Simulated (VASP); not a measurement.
A run of VASP 6.6.1:

File INCAR:

```
ALGO = Normal
EDIFF = 1E-7
EDIFFG = -0.04
ENCUT = 600
GGA = PE
IBRION = 2
ISIF = 3
ISMEAR = 0
ISPIN = 2
LASPH = T
LCHARG = F
LMAXMIX = 4
LORBIT = 11
LREAL = F
LWAVE = F
MAGMOM = 0.2 2.04 2.04 2.04 0.11
NELM = 150
NSW = 90
PREC = Accurate
SIGMA = 0.1
```

The input KPOINTS:

```
k-points
0
Gamma
  4 4 4
```

File POSCAR:

```
CsV3Ag
1.0
    4.6152079095      0.0000000000      0.0000000000
    0.0000000000      4.6152079095      0.0000000000
    0.0000000000      0.0000000000      4.6152079095
Cs V Ag
1 3 1
Direct
    0.0000000000      0.0000000000      0.0000000000
    0.0000000000      0.5000000000      0.5000000000
    0.5000000000      0.0000000000      0.5000000000
    0.5000000000      0.5000000000      0.0000000000
    0.5000000000      0.5000000000      0.5000000000
```

Potentials or basis: VASP PAW PBE potentials, release 64 (Cs_sv, V_sv, Ag).

The run is started by

```bash
$ cat potpaw_PBE.64/Cs_sv/POTCAR potpaw_PBE.64/V_sv/POTCAR potpaw_PBE.64/Ag/POTCAR > POTCAR
$ mpirun -np 1 vasp_std > vasp.out
```

Hardware: 1 thread of Intel(R) Xeon(R) 6975P-C (Granite Rapids), with other jobs on the host.

How long does it take, and how much memory?

Wall time 5.5 min on 1 thread of Intel(R) Xeon(R) 6975P-C (Granite Rapids), with other jobs on the host, peak memory 0.33 GiB. Counts: scf iterations 73, k points 10, ion steps 4.
